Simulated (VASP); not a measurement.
# C (Fm-3m) in VASP: single point with PBE

Aim: the single point of C with PBE.

Program: VASP 6.6.1. These are calculated values, not measurements. Logs are shortened: lines on timing, memory, paths and dates and some standing lists are left out, and cuts for length are marked.

## (1) The cell of the first run

The structure is cubic, space group Fm-3m (No. 225). Conventional cell: a = 3.082 Å, b = 3.082 Å, c = 3.082 Å, α = 90.00°, β = 90.00°, γ = 90.00°. Within 2.9 Å of C (site symmetry m-3m) lie 12 C at 2.18 Å.

## (2) Single point, PBE, non-collinear spin, zero start, spin-orbit coupling

INCAR

```
SYSTEM = C
  ALGO = Normal
  EDIFF = 1E-6
  ENCUT = 600
  GGA = PE
  GGA_COMPAT = .FALSE.
  ISIF = 2
  ISMEAR = -1
  LASPH = .TRUE.
  LCHARG = .FALSE.
  LORBIT = 11
  LORBMOM = .TRUE.
  LREAL = .FALSE.
  LSORBIT = .TRUE.
  LWAVE = .FALSE.
  MAGMOM = 0 0 0
  NBANDS = 15
  NELM = 200
  PREC = Accurate
  SIGMA = 0.1
```

KPOINTS

```
k-points
0
G
  17 17 17
  0 0 0
```

POSCAR

```
C
1.0
    0.0000000000      1.5412318899      1.5412318899
    1.5412318899      0.0000000000      1.5412318899
    1.5412318899      1.5412318899      0.0000000000
C
1
Direct
    0.0000000000      0.0000000000      0.0000000000
```

Potentials or basis: VASP PAW PBE potentials, release 64 (C).

The run is started by

```console
$ cat potpaw_PBE.64/C/POTCAR > POTCAR
$ mpirun -np 1 vasp_ncl > vasp.out
```

OUTCAR:

```text
SYSTEM = C
   EDIFF = 1E-6
   ENCUT = 600
   GGA = PE
   ISIF = 2
   ISMEAR = -1
   LASPH = .TRUE.
   LORBIT = 11
   LREAL = .FALSE.
   LSORBIT = .TRUE.
   NELM = 200
   PREC = Accurate

 ion  position               nearest neighbor table
   1  0.000  0.000  0.000-

  LATTYP: Found a face centered cubic cell.
 ALAT       =     3.0824637798

  Lattice vectors:

 A1 = (   0.0000000000,   1.5412318899,   1.5412318899)
 A2 = (   1.5412318899,   0.0000000000,   1.5412318899)
 A3 = (   1.5412318899,   1.5412318899,   0.0000000000)

Analysis of symmetry for initial positions (statically):
=====================================================================
 Subroutine PRICEL returns:
 Original cell was already a primitive cell.

 Routine SETGRP: Setting up the symmetry group for a
 face centered cubic supercell.

 Subroutine GETGRP returns: Found 48 space group operations
 (whereof 48 operations were pure point group operations)
 out of a pool of 48 trial point group operations.

The static configuration has the point symmetry O_h .

Analysis of symmetry for dynamics (positions and initial velocities):
=====================================================================
 Subroutine PRICEL returns:
 Original cell was already a primitive cell.

 Routine SETGRP: Setting up the symmetry group for a
 face centered cubic supercell.

 Subroutine GETGRP returns: Found 48 space group operations
 (whereof 48 operations were pure point group operations)
 out of a pool of 48 trial point group operations.

The dynamic configuration has the point symmetry O_h .

Analysis of structural, dynamic, and magnetic symmetry:
=====================================================================
 Subroutine PRICEL returns:
 Original cell was already a primitive cell.

 Routine SETGRP: Setting up the symmetry group for a
 face centered cubic supercell.

 Subroutine GETGRP returns: Found 48 space group operations
 (whereof 48 operations were pure point group operations)
 out of a pool of 48 trial point group operations.

The overall configuration has the point symmetry O_h .

 Subroutine INISYM returns: Found 48 space group operations
 (whereof 48 operations are pure point group operations),
 and found     1 'primitive' translations

----------------------------------------------------------------------------------------

                                     Primitive cell

  volume of cell :       7.3221

  direct lattice vectors                    reciprocal lattice vectors
     0.000000000  1.541231890  1.541231890    -0.324415815  0.324415815  0.324415815
     1.541231890  0.000000000  1.541231890     0.324415815 -0.324415815  0.324415815
     1.541231890  1.541231890  0.000000000     0.324415815  0.324415815 -0.324415815

  length of vectors
     2.179631041  2.179631041  2.179631041     0.561904675  0.561904675  0.561904675

  position of ions in fractional coordinates (direct lattice)
     0.000000000  0.000000000  0.000000000

  ion indices of the primitive-cell ions
   primitive index   ion index
                 1           1

----------------------------------------------------------------------------------------

 KPOINTS: k-points

Automatic generation of k-mesh.
 Grid dimensions read from file:
 generate k-points for:   17   17   17

 Generating k-lattice:

  Cartesian coordinates                     Fractional coordinates (reciprocal lattice)
    -0.019083283  0.019083283  0.019083283     0.058823529  0.000000000  0.000000000
     0.019083283 -0.019083283  0.019083283     0.000000000  0.058823529  0.000000000
     0.019083283  0.019083283 -0.019083283     0.000000000  0.000000000  0.058823529

  Length of vectors
     0.033053216  0.033053216  0.033053216

  Shift w.r.t. Gamma in fractional coordinates (k-lattice)
     0.000000000  0.000000000  0.000000000

 Subroutine IBZKPT returns following result:
 ===========================================

 Found    165 irreducible k-points:

 Following reciprocal coordinates:
[... 53 lines left out ...]
   TEBEG  =    0.0;   TEEND  =   0.0 temperature during run
   PSTRESS=    0.0 pullay stress
   NELECT =       4.0000    total number of electrons
   NUPDOWN=      -1.0000    fix difference up-down
   EMIN   =  10.00;   EMAX   =-10.00  energy-range for DOS
   EFERMI =   0.00;   METHOD = LEGACY
   ISMEAR =    -1;   SIGMA  =   0.10  broadening in eV -4-tet -1-fermi 0-gaus
   EFERMI_NEDOS =   21; number of points for ismear=-14 and -15
   IALGO  =     38    algorithm
   IMIX   =      4    mixing-type and parameters
     AMIX     =   0.40;   BMIX     =  1.00
     AMIX_MAG =   1.60;   BMIX_MAG =  1.00
  volume/ion in A,a.u.               =       7.32        49.41
  Fermi-wavevector in a.u.,A,eV,Ry     =   1.338290  2.529001 24.368302  1.791020
  Thomas-Fermi vector in A             =   2.466772
   LORBIT       =     11    0 simple, 1 ext, 2 COOP (PROOUT), +10 PAW based schemes
   GGA     = PE    functional components
   LHFCALC =     F    Hartree Fock is set to
   AEXX    =    0.0000 exact exchange contribution
   IVDW    =     0    specifies the selected vdW correction
   LEPSILON=     F    determine dielectric tensor
   LRPA    =     F    only Hartree local field effects (RPA)
  energy-cutoff  :      600.00
  volume of cell :        7.32
 maximum number of plane-waves:       518
 NGX is ok and might be reduce to    18

 number of electron       4.0000000 magnetization       0.0000000      0.0000000      0.0000000

 number of electron       4.0000000 magnetization       0.0000000      0.0000000     -0.0000000

 number of electron       4.0000000 magnetization      -0.0000000     -0.0000000      0.0000000

 Free energy of the ion-electron system (eV)
  ---------------------------------------------------
  ext. energy  EPLUGINS =         0.00000000
  ---------------------------------------------------
  free energy    TOTEN  =        -4.67464089 eV

  energy without entropy =       -4.66453268  energy(sigma->0) =       -4.66958678

 E-fermi :   7.6313     XC(G=0): -12.6761

 val. band max:        7.4473785113   @ k =   0.3529   0.1176   0.0588
 cond. band min:       7.6380195963   @ k =   0.4706   0.3529   0.1176
 fundamental gap:      0.1906410850
 Fermi energy:         7.6313353914

 k-point     1 :       0.0000    0.0000    0.0000
  band No.  band energies     occupation
      1     -11.1452      1.00000
      2     -11.1452      1.00000
      3      15.5090      0.00000
      4      15.5090      0.00000
      5      15.5284      0.00000
      6      15.5284      0.00000
      7      15.5284      0.00000
      8      15.5284      0.00000
      9      37.5545      0.00000
     10      37.5545      0.00000
     11      37.5545      0.00000
     12      37.5545      0.00000
     13      37.5545      0.00000
     14      37.5545      0.00000
[... 401 lines left out ...]
      2     -10.2743      1.00000
      3      13.3301      0.00000
      4      13.3301      0.00000
      5      14.4936      0.00000
      6      14.4936      0.00000
      7      15.3955      0.00000
      8      15.3955      0.00000
      9      33.6088      0.00000
     10      33.6088      0.00000
     11      37.7493      0.00000
     12      37.7493      0.00000
     13      38.5089      0.00000
     14      38.5089      0.00000
     15      38.7391      0.00000

 [... further k-points ...]

------------------------ aborting loop because EDIFF is reached ----------------------------------------

  FORCE on cell =-STRESS in cart. coord.  units (eV):
  Direction    XX          YY          ZZ          XY          YZ          ZX
  --------------------------------------------------------------------------------------
  -------------------------------------------------------------------------------------
  Total       -0.0004388     -0.0004388     -0.0004388      0.0000000     -0.0000000      0.0000000
  in kB       -0.0960234     -0.0960234     -0.0960234      0.0000000     -0.0000000      0.0000000
  external PRESSURE =      -0.0960234 kB  Pullay stress =       0.0000000 kB

 VOLUME and BASIS-vectors are now :
 -----------------------------------------------------------------------------
  energy-cutoff  :      600.00
  volume of cell :        7.32
      direct lattice vectors                 reciprocal lattice vectors
     0.000000000  1.541231890  1.541231890    -0.324415815  0.324415815  0.324415815
     1.541231890  0.000000000  1.541231890     0.324415815 -0.324415815  0.324415815
     1.541231890  1.541231890  0.000000000     0.324415815  0.324415815 -0.324415815

 POSITION                                       TOTAL-FORCE (eV/Angst)
 -----------------------------------------------------------------------------------
      0.00000      0.00000      0.00000         0.000000      0.000000      0.000000
 -----------------------------------------------------------------------------------
    total drift:                               -0.000000      0.000000     -0.000000

  FREE ENERGIE OF THE ION-ELECTRON SYSTEM (eV)
  ---------------------------------------------------
  free  energy   TOTEN  =        -4.6746408857 eV

  energy  without entropy=       -4.6645326791  energy(sigma->0) =       -4.66958678

 orbital moment (x)

 # of ion     p       tot
 --------------------------------
  1        -0.000  -0.000
 --------------------------------
           -0.000  -0.000

 orbital moment (y)

 # of ion     p       tot
 --------------------------------
  1         0.000   0.000
 --------------------------------
            0.000   0.000

 orbital moment (z)

 # of ion     p       tot
 --------------------------------
  1         0.000   0.000
 --------------------------------
            0.000   0.000

 Spin-Orbit-Coupling matrix elements

 Ion:    1  E_soc:     -0.0000175
 l=   1
     0.0000000    -0.0000029    -0.0000029
    -0.0000029     0.0000000    -0.0000029
    -0.0000029    -0.0000029     0.0000000
 l=   2
     0.0000000     0.0000000     0.0000000     0.0000000     0.0000000
     0.0000000     0.0000000     0.0000000     0.0000000     0.0000000
     0.0000000     0.0000000     0.0000000     0.0000000     0.0000000
     0.0000000     0.0000000     0.0000000     0.0000000     0.0000000
     0.0000000     0.0000000     0.0000000     0.0000000     0.0000000
 l=   3
     0.0000000     0.0000000     0.0000000     0.0000000     0.0000000     0.0000000     0.0000000
     0.0000000     0.0000000     0.0000000     0.0000000     0.0000000     0.0000000     0.0000000
     0.0000000     0.0000000     0.0000000     0.0000000     0.0000000     0.0000000     0.0000000
     0.0000000     0.0000000     0.0000000     0.0000000     0.0000000     0.0000000     0.0000000
     0.0000000     0.0000000     0.0000000     0.0000000     0.0000000     0.0000000     0.0000000
     0.0000000     0.0000000     0.0000000     0.0000000     0.0000000     0.0000000     0.0000000
     0.0000000     0.0000000     0.0000000     0.0000000     0.0000000     0.0000000     0.0000000

 total charge

# of ion       s       p       d       tot
------------------------------------------
    1        1.051   1.012   0.000   2.064

 magnetization (x)

# of ion       s       p       d       tot
------------------------------------------
    1        0.000   0.000   0.000   0.000

 magnetization (y)

# of ion       s       p       d       tot
------------------------------------------
    1        0.000   0.000   0.000   0.000

 magnetization (z)

# of ion       s       p       d       tot
------------------------------------------
    1        0.000   0.000   0.000   0.000
```

It took 29 s on 1 thread of Intel Xeon 8481C, shared host; peak memory 0.16 GiB.

What came out:

```yaml
Free_energy: -4.6746 eV
Pressure: 0.0 GPa
Net_moment: 0.00 μB per cell
Valence_electrons_inside_the_program's_atomic_spheres: C 2.06
```

Moments on the atoms (μB; x, y, z):
```
C   0.00 0.00 0.00
```
